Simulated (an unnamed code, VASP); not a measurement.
# One calculation of Ba3Bi2, two programs

The input INCAR:

```
SYSTEM = Ba3Bi2
PREC = Accurate ; ENCUT = 600
EDIFF = 1E-6 ; ISMEAR = 0
SIGMA = 0.2 ; LREAL = .FALSE.
LASPH = .TRUE. ; NELM = 80
ALGO = Normal ; ISIF = 3
LWAVE = .FALSE. ; LCHARG = .FALSE.
GGA = PE ; IBRION = 2
NSW = 36 ; EDIFFG = -0.08
```

KPOINTS

```
regular mesh
0
G
  3 3 3
  0 0 0
```

POSCAR

```
Ba3Bi2
1.0
    5.9009796000      0.0000000000      0.0000000000
   -2.9504898000      5.1103982400      0.0000000000
    0.0000000000      0.0000000000      6.8235214200
Ba Bi
3 2
Direct
    0.3333333300      0.6666666700      0.8160100500
    0.6666666700      0.3333333300      0.1839899500
    0.0000000000      0.0000000000      0.5000000000
    0.3333333300      0.6666666700      0.3812827900
    0.6666666700      0.3333333300      0.6187172100
```

Input for the unnamed code:

```yaml
crystal:
  lattice:
    - [5.9009796, 0.0, 0.0]
    - [-2.9504898, 5.11039824, 0.0]
    - [0.0, 0.0, 6.82352142]
  atoms:
    - { symbol: Ba, position: [0.33333333, 0.66666667, 0.81601005] }
    - { symbol: Ba, position: [0.66666667, 0.33333333, 0.18398995] }
    - { symbol: Ba, position: [0.0, 0.0, 0.5] }
    - { symbol: Bi, position: [0.33333333, 0.66666667, 0.38128279] }
    - { symbol: Bi, position: [0.66666667, 0.33333333, 0.61871721] }
basis:
  ecutwfc: 420
kpoints:
  mp_grid: { grid: [3, 3, 3] }
hamiltonian:
  xc: pbe
scf:
  occupations: { method: gaussian, width: 0.2 }
  lower_state_search: "off"
output:
  forces: true
  stress: true
  eigenvalues: true
relax:
  adjacent_minimum: "off"
  f_tol: 0.08
  max_steps: 16
  cell: { stress_tol: 0.8 }
```

Alike in both runs: task relaxation of cell and atoms; functional PBE; k mesh 3 × 3 × 3; occupations gaussian, width 0.2 eV; no spin polarisation.

|  | VASP | unnamed code |
| --- | --- | --- |
| version | VASP 6.6.1 | unnamed code |
| potentials or method | VASP PAW PBE potentials, release 64 (Ba_sv, Bi_d), cutoff 600 eV | scalar-relativistic, plane waves, PAW |
| valence electrons in the cell | 60 | 60 |

|  | VASP | unnamed code | unnamed code less VASP |
| --- | --- | --- | --- |
| gap on the k mesh at the Fermi level, each at its own relaxed structure (eV) | 0.45 | 0.32 | -0.135 |
| relaxed volume (Å³/atom) | 47.95 | 47.62 | -0.329 |
| relaxed cell length with the largest relative difference (Å) | 7.765 | 7.569 | -0.1964 |

Spin-orbit coupling is off throughout. Noted on VASP's run: the volume moved by over 15 %.

How long it took:

- unnamed code: 11 s of wall time on 1 thread of an AMD EPYC 9R45 (Zen 5), started by `dft run input.yaml --threads 1 --pin off --max-ram 2560MiB --backend cpu --events-out ev --progress --plain --runs-dir out`.

Each time is that of a single run on a shared host, so it is rough. The unnamed code's time covers its whole relaxation, of 7 steps. The unnamed code was a development build.
